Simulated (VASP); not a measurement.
# Lu (Fm-3m) in VASP: single point with PBE

Aim: the single point of Lu with PBE.

Program: VASP 6.6.1. These are calculated values, not measurements. Logs are shortened: lines on timing, memory, paths and dates and some standing lists are left out, and cuts for length are marked.

### 1 The cell of the first run

Symmetry: Fm-3m, No. 225, cubic system. The conventional cell has a = 4.875 Å, b = 4.875 Å, c = 4.875 Å, α = 90.00°, β = 90.00°, γ = 90.00°. Lu (site symmetry m-3m) has 12 Lu at 3.45 Å within 4.5 Å.

This isn't the form of Lu at room conditions, which is hcp.

### 2 Single point, PBE

Contents of INCAR:

```
SYSTEM = Lu
ALGO = Normal
EDIFF = 1E-6
ENCUT = 600
GGA = PE
GGA_COMPAT = .FALSE.
ISIF = 2
ISMEAR = -1
LASPH = .TRUE.
LCHARG = .FALSE.
LREAL = .FALSE.
LWAVE = .FALSE.
NBANDS = 58
NELM = 120
PREC = Accurate
SIGMA = 0.1
```

Contents of KPOINTS:

```
k-points
0
G
  2 2 2
  0 0 0
```

Contents of POSCAR:

```
Lu
1.0
    4.8748506600      0.0000000000      0.0000000000
    0.0000000000      4.8748506600      0.0000000000
    0.0000000000      0.0000000000      4.8748506600
Lu
4
Direct
    0.5000000000      0.5000000000      0.0000000000
    0.0000000000      0.0000000000      0.0000000000
    0.5000000000      0.0000000000      0.5000000000
    0.0000000000      0.5000000000      0.5000000000
```

Potentials or basis: VASP PAW PBE potentials, release 64 (Lu).

Started as:

```console
$ cat potpaw_PBE.64/Lu/POTCAR > POTCAR
$ mpirun -np 1 vasp_std > vasp.out
```

OUTCAR:

```text
SYSTEM = Lu
   EDIFF = 1E-6
   ENCUT = 600
   GGA = PE
   ISIF = 2
   ISMEAR = -1
   LASPH = .TRUE.
   LREAL = .FALSE.
   NELM = 120
   PREC = Accurate

 ion  position               nearest neighbor table
   1  0.500  0.500  0.000-   2 3.45   3 3.45   4 3.45   3 3.45   4 3.45   2 3.45   3 3.45   3 3.45
                             2 3.45   4 3.45   4 3.45   2 3.45
   2  0.000  0.000  0.000-   1 3.45   3 3.45   4 3.45   3 3.45   4 3.45   1 3.45   4 3.45   4 3.45
                             1 3.45   3 3.45   3 3.45   1 3.45
   3  0.500  0.000  0.500-   1 3.45   2 3.45   4 3.45   1 3.45   2 3.45   1 3.45   4 3.45   1 3.45
                             2 3.45   4 3.45   2 3.45   4 3.45
   4  0.000  0.500  0.500-   1 3.45   2 3.45   3 3.45   1 3.45   2 3.45   2 3.45   3 3.45   2 3.45
                             1 3.45   3 3.45   1 3.45   3 3.45

  LATTYP: Found a simple cubic cell.
 ALAT       =     4.8748506600

  Lattice vectors:

 A1 = (   4.8748506600,   0.0000000000,   0.0000000000)
 A2 = (   0.0000000000,   4.8748506600,   0.0000000000)
 A3 = (   0.0000000000,   0.0000000000,   4.8748506600)

Analysis of symmetry for initial positions (statically):
=====================================================================
 Subroutine PRICEL returns following result:

  LATTYP: Found a face centered cubic cell.
 ALAT       =     4.8748506600

  Lattice vectors:

 A1 = (   2.4374253300,  -2.4374253300,   0.0000000000)
 A2 = (   2.4374253300,   0.0000000000,   2.4374253300)
 A3 = (   0.0000000000,  -2.4374253300,   2.4374253300)

   4 primitive cells build up your supercell.

 Routine SETGRP: Setting up the symmetry group for a
 simple cubic supercell.

 Subroutine GETGRP returns: Found 48 space group operations
 (whereof 48 operations were pure point group operations)
 out of a pool of 48 trial point group operations.

The static configuration has the point symmetry O_h .

Analysis of symmetry for dynamics (positions and initial velocities):
=====================================================================
 Subroutine PRICEL returns following result:

  LATTYP: Found a face centered cubic cell.
 ALAT       =     4.8748506600

  Lattice vectors:

 A1 = (   2.4374253300,  -2.4374253300,   0.0000000000)
 A2 = (   2.4374253300,   0.0000000000,   2.4374253300)
 A3 = (   0.0000000000,  -2.4374253300,   2.4374253300)

   4 primitive cells build up your supercell.

 Routine SETGRP: Setting up the symmetry group for a
 simple cubic supercell.

 Subroutine GETGRP returns: Found 48 space group operations
 (whereof 48 operations were pure point group operations)
 out of a pool of 48 trial point group operations.

The dynamic configuration has the point symmetry O_h .

 Subroutine INISYM returns: Found 48 space group operations
 (whereof 48 operations are pure point group operations),
 and found     4 'primitive' translations

----------------------------------------------------------------------------------------

                                     Primitive cell

  volume of cell :      28.9617

  direct lattice vectors                    reciprocal lattice vectors
     2.437425330 -2.437425330  0.000000000     0.205134489 -0.205134489 -0.205134489
     2.437425330  0.000000000  2.437425330     0.205134489  0.205134489  0.205134489
     0.000000000 -2.437425330  2.437425330    -0.205134489 -0.205134489  0.205134489

  length of vectors
     3.447039959  3.447039959  3.447039959     0.355303358  0.355303358  0.355303358

  position of ions in fractional coordinates (direct lattice)
     0.000000000  1.000000000  0.000000000

  ion indices of the primitive-cell ions
   primitive index   ion index
                 1           1

----------------------------------------------------------------------------------------

 KPOINTS: k-points

Automatic generation of k-mesh.
 Grid dimensions read from file:
 generate k-points for:    2    2    2

 Generating k-lattice:

  Cartesian coordinates                     Fractional coordinates (reciprocal lattice)
     0.102567245  0.000000000  0.000000000     0.500000000  0.000000000  0.000000000
     0.000000000  0.102567245  0.000000000     0.000000000  0.500000000  0.000000000
     0.000000000  0.000000000  0.102567245     0.000000000  0.000000000  0.500000000

  Length of vectors
     0.102567245  0.102567245  0.102567245

  Shift w.r.t. Gamma in fractional coordinates (k-lattice)
     0.000000000  0.000000000  0.000000000

 Subroutine IBZKPT returns following result:
 ===========================================

 Found      4 irreducible k-points:

 Following reciprocal coordinates:
            Coordinates               Weight
  0.000000  0.000000  0.000000      1.000000
  0.500000  0.000000  0.000000      3.000000
  0.500000  0.500000  0.000000      3.000000
  0.500000  0.500000  0.500000      1.000000
   k-points           NKPTS =      4   k-points in BZ     NKDIM =      4   number of bands    NBANDS=     58
   number of dos      NEDOS =    301   number of ions     NIONS =      4
   total plane-waves  NPLWV =  64000
   dimension x,y,z NGX =    40 NGY =   40 NGZ =   40
   dimension x,y,z NGXF=    80 NGYF=   80 NGZF=   80
   ions per type =               4
   NGX,Y,Z   is equivalent  to a cutoff of  13.64, 13.64, 13.64 a.u.
   NGXF,Y,Z  is equivalent  to a cutoff of  27.28, 27.28, 27.28 a.u.
 SYSTEM =  Lu
   PREC   = accura    normal or accurate (medium, high low for compatibility)
   ISTART =      0    job   : 0-new  1-cont  2-samecut
   ICHARG =      2    charge: 1-file 2-atom 10-const
   ISPIN  =      1    spin polarized calculation?
   LNONCOLLINEAR =      F non collinear calculations
   LSORBIT =      F    spin-orbit coupling
   LASPH  =      T    aspherical Exc in radial PAW
   ENCUT  =  600.0 eV  44.10 Ry    6.64 a.u.   9.74  9.74  9.74*2*pi/ulx,y,z
   NELM   =    120;   NELMIN=  2; NELMDL= -5     # of ELM steps
   EDIFF  = 0.1E-05   stopping-criterion for ELM
   LREAL  =      F    real-space projection
   EDIFFG = 0.1E-04   stopping-criterion for IOM
   NSW    =      0    number of steps for IOM
   IBRION =     -1    ionic relax: 0-MD 1-quasi-New 2-CG
   NFREE  =      0    steps in history (QN), initial steepest desc. (CG)
   ISIF   =      2    stress and relaxation
   ISYM   =      2    0-nonsym 1-usesym 2-fastsym
   POTIM  = 0.5000    time-step for ionic-motion
   TEBEG  =    0.0;   TEEND  =   0.0 temperature during run
   PSTRESS=    0.0 pullay stress
   NELECT =     100.0000    total number of electrons
   NUPDOWN=      -1.0000    fix difference up-down
   EMIN   =  10.00;   EMAX   =-10.00  energy-range for DOS
   EFERMI =   0.00;   METHOD = LEGACY
   ISMEAR =    -1;   SIGMA  =   0.10  broadening in eV -4-tet -1-fermi 0-gaus
   EFERMI_NEDOS =   21; number of points for ismear=-14 and -15
   IALGO  =     38    algorithm
   IMIX   =      4    mixing-type and parameters
     AMIX     =   0.40;   BMIX     =  1.00
     AMIX_MAG =   1.60;   BMIX_MAG =  1.00
  volume/ion in A,a.u.               =      28.96       195.44
  Fermi-wavevector in a.u.,A,eV,Ry     =   1.558763  2.945636 33.058662  2.429743
  Thomas-Fermi vector in A             =   2.662220
   LORBIT       =      0    0 simple, 1 ext, 2 COOP (PROOUT), +10 PAW based schemes
   GGA     = PE    functional components
   LHFCALC =     F    Hartree Fock is set to
   AEXX    =    0.0000 exact exchange contribution
   IVDW    =     0    specifies the selected vdW correction
   LEPSILON=     F    determine dielectric tensor
   LRPA    =     F    only Hartree local field effects (RPA)
 non-spin polarized calculation
  energy-cutoff  :      600.00
  volume of cell :      115.85
 maximum number of plane-waves:      3912
 NGX is ok and might be reduce to    40

 number of electron     100.0000030 magnetization

 Free energy of the ion-electron system (eV)
  ---------------------------------------------------
  ext. energy  EPLUGINS =         0.00000000
  ---------------------------------------------------
  free energy    TOTEN  =       -17.17768056 eV

  energy without entropy =      -16.64276066  energy(sigma->0) =      -16.91022061

 E-fermi :   2.6202     XC(G=0): -10.6883

 val. band max:        2.5987828681   @ k =   0.5000   0.0000   0.0000
 cond. band min:       2.6272558647   @ k =   0.5000   0.5000   0.5000
 fundamental gap:      0.0284729966
 Fermi energy:         2.6201955882

 k-point     1 :       0.0000    0.0000    0.0000
  band No.  band energies     occupation
      1     -53.8789      2.00000
      2     -53.8387      2.00000
      3     -53.8387      2.00000
      4     -53.8387      2.00000
      5     -24.7780      2.00000
      6     -24.7780      2.00000
[... 50 lines left out ...]
     57       4.5731      0.00000
     58       6.9672      0.00000

 k-point     2 :       0.5000    0.0000    0.0000
  band No.  band energies     occupation
      1     -53.8588      2.00000
      2     -53.8588      2.00000
      3     -53.8386      2.00000
      4     -53.8386      2.00000
      5     -24.6343      2.00000
      6     -24.6343      2.00000
[... 50 lines left out ...]
     57       5.0271      0.00000
     58       5.0272      0.00000

 k-point     3 :       0.5000    0.5000    0.0000
  band No.  band energies     occupation
      1     -53.8487      2.00000
      2     -53.8487      2.00000
      3     -53.8487      2.00000
      4     -53.8487      2.00000
      5     -24.6677      2.00000
      6     -24.6677      2.00000
[... 50 lines left out ...]
     57       5.4745      0.00000
     58       5.4745      0.00000

 k-point     4 :       0.5000    0.5000    0.5000
  band No.  band energies     occupation
      1     -53.8486      2.00000
      2     -53.8486      2.00000
      3     -53.8486      2.00000
      4     -53.8486      2.00000
      5     -24.8088      2.00000
      6     -24.8088      2.00000
[... 50 lines left out ...]
     57       4.3559      0.00000
     58       4.3559      0.00000

------------------------ aborting loop because EDIFF is reached ----------------------------------------

  FORCE on cell =-STRESS in cart. coord.  units (eV):
  Direction    XX          YY          ZZ          XY          YZ          ZX
  --------------------------------------------------------------------------------------
  -------------------------------------------------------------------------------------
  Total        2.0390067      2.0390067      2.0390067      0.0000000      0.0000000     -0.0000000
  in kB       28.1997517     28.1997517     28.1997517      0.0000000      0.0000000     -0.0000000
  external PRESSURE =      28.1997517 kB  Pullay stress =       0.0000000 kB

 VOLUME and BASIS-vectors are now :
 -----------------------------------------------------------------------------
  energy-cutoff  :      600.00
  volume of cell :      115.85
      direct lattice vectors                 reciprocal lattice vectors
     4.874850660  0.000000000  0.000000000     0.205134489  0.000000000  0.000000000
     0.000000000  4.874850660  0.000000000     0.000000000  0.205134489  0.000000000
     0.000000000  0.000000000  4.874850660     0.000000000  0.000000000  0.205134489

 POSITION                                       TOTAL-FORCE (eV/Angst)
 -----------------------------------------------------------------------------------
      2.43743      2.43743      0.00000         0.000000      0.000000      0.000000
      0.00000      0.00000      0.00000        -0.000000     -0.000000     -0.000000
      2.43743      0.00000      2.43743         0.000000     -0.000000     -0.000000
      0.00000      2.43743      2.43743         0.000000     -0.000000      0.000000
 -----------------------------------------------------------------------------------
    total drift:                               -0.000000     -0.000000     -0.000000

  FREE ENERGIE OF THE ION-ELECTRON SYSTEM (eV)
  ---------------------------------------------------
  free  energy   TOTEN  =       -17.1776805605 eV

  energy  without entropy=      -16.6427606581  energy(sigma->0) =      -16.91022061
```

Run time: 69 s. Hardware: 1 thread of Intel Xeon (Emerald Rapids), shared host; peak memory 0.24 GiB.

What came out:

| Property | Result |
| --- | --- |
| Free energy | -17.1777 eV |
| Pressure | 2.8 GPa |
| Band gap on the k mesh | zero (bands 50 and 51 overlap by 1.25 eV) |

Caveat: the k points lie up to 0.64 Å⁻¹ apart, too coarse for converged energies and pressures of a metal; spin-orbit coupling is left out, which moves the levels of the heavy elements.

The gap in the log of VASP goes by the Fermi energy; the results here count the filled bands.